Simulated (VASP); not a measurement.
The system is BaSr2S3.

```
Ba Sr S
1.0
     4.22387    0.00000    0.00000
     0.00000    4.22387    0.00000
     0.00000    0.00000    9.32277
Ba Sr S
1 2 3
Cartesian
  0.0000 0.0000 0.0000
  0.0000 2.1119 6.8662
  2.1119 0.0000 2.4566
  2.1119 2.1119 0.0000
  0.0000 2.1119 3.5753
  2.1119 0.0000 5.7475
```

The cell was generated, and may not be a known phase.

```yaml
Program: VASP 6.6.1
Task: relaxation of cell and atoms
Functional: PBE
Potentials_or_basis: VASP PAW PBE potentials, release 64 (Ba_sv, Sr_sv, S)
Cutoff: 500 eV
k_mesh: 3 × 3 × 2
Occupations: gaussian, width 0.15 eV
Spin: no spin polarisation
```

At the start: pressure 0.8 GPa; volume 27.72 Å³/atom.

Q: How do energy, volume and symmetry change on relaxing?

A: Over 14 steps the energy falls by 616.8 meV/atom and the volume is 31.27 Å³/atom (+12.8 %); space group P-4m2 (No. 115, to 0.1 Å) before and after.

Step by step:
| step | energy change (eV) | largest force (eV/Å) | pressure (GPa) | volume (Å³) |
| --- | --- | --- | --- | --- |
| 1 | 0.0000 | 3.4525 | 0.81 | 166.33 |
| 2 | -1.3543 | 2.7888 | -0.15 | 169.73 |
| 3 | -3.4142 | 0.5861 | -1.83 | 180.06 |
| 4 | -3.4417 | 0.2529 | -1.93 | 181.42 |
| 5 | -3.5112 | 0.1716 | 3.66 | 166.76 |
| 6 | -3.6011 | 0.0559 | 0.94 | 172.76 |
| 7 | -3.6452 | 0.1985 | 0.31 | 177.61 |
| 8 | -3.6512 | 0.2751 | -0.03 | 181.05 |
| 9 | -3.6514 | 0.2643 | 0.02 | 180.51 |
| 10 | -3.6675 | 0.2173 | -0.08 | 182.05 |
| 11 | -3.6941 | 0.0704 | -0.27 | 186.50 |
| 12 | -3.6966 | 0.0214 | -0.31 | 188.35 |
| 13 | -3.6969 | 0.0677 | 0.65 | 186.97 |
| 14 | -3.7008 | 0.0454 | 0.17 | 187.65 |

Final structure:
```
CELL_PARAMETERS angstrom
4.29850 0.00000 0.00000
0.00000 4.29850 0.00000
0.00000 0.00000 10.15560
ATOMIC_POSITIONS crystal
Ba 0.00000 0.00000 0.00000
Sr 0.00000 0.50000 0.64103
Sr 0.50000 0.00000 0.35897
S 0.50000 0.50000 0.00000
S 0.00000 0.50000 0.35177
S 0.50000 0.00000 0.64823
```

Caveat: the k points lie up to 0.49 Å⁻¹ apart in the final cell; the relaxation stopped at a loose force limit of 0.08 eV/Å, so its end isn't a converged minimum.

The PBE cell relaxation behind this (6 atoms in its input) took 7.4 min on one MPI rank of Intel Xeon (Emerald Rapids). Launch command: `mpirun -np 1 vasp_std > vasp.out`. The host was shared with other jobs, which can slow a run.
